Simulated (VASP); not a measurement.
Input of a VASP 6.6.1 run:

Contents of INCAR:

```
PREC = Accurate
ENCUT = 600
EDIFF = 1E-6
ISMEAR = 0
SIGMA = 0.1
LREAL = F
LASPH = T
NELM = 80
ALGO = Normal
ISIF = 4
LWAVE = F
LCHARG = F
GGA = PE
IBRION = 2
NSW = 50
EDIFFG = -0.01
```

Contents of KPOINTS:

```
regular mesh
0
Gamma
  12 12 4
```

The input POSCAR:

```
Hf4C
1.0
    3.1496229324      0.0000000000      0.0000000000
   -1.5748114662      2.7276534718      0.0000000000
    0.0000000000      0.0000000000     10.0268217026
Hf C
4 1
Direct
    0.6666666667      0.3333333333      0.8727628272
    0.3333333333      0.6666666667      0.1272371728
    0.6666666667      0.3333333333      0.3816021310
    0.3333333333      0.6666666667      0.6183978690
    0.0000000000      0.0000000000      0.0000000000
```

Potentials or basis: VASP PAW PBE potentials, release 64 (Hf_pv, C).

The run is started by

```sh
$ cat potpaw_PBE.64/Hf_pv/POTCAR potpaw_PBE.64/C/POTCAR > POTCAR
$ mpirun -np 1 vasp_std > vasp.out
```

Task: Predict the band gap on the k mesh.

Result: Zero (bands 22 and 23 overlap by 1.74 eV).

Forces on the atoms (eV/Å):
```
Hf   0.000  0.000  0.000
Hf   0.000  0.000  0.000
Hf   0.000  0.000  0.003
Hf   0.000  0.000 -0.003
C    0.000  0.000  0.000
```

Caveat: spin-orbit coupling is left out, which moves the levels of the heavy elements.

Cost: the PBE cell relaxation behind this (5 atoms in its input) took 4.5 min of wall time on one MPI rank of Intel Xeon 6975P-C (Granite Rapids). The host was shared with other jobs.
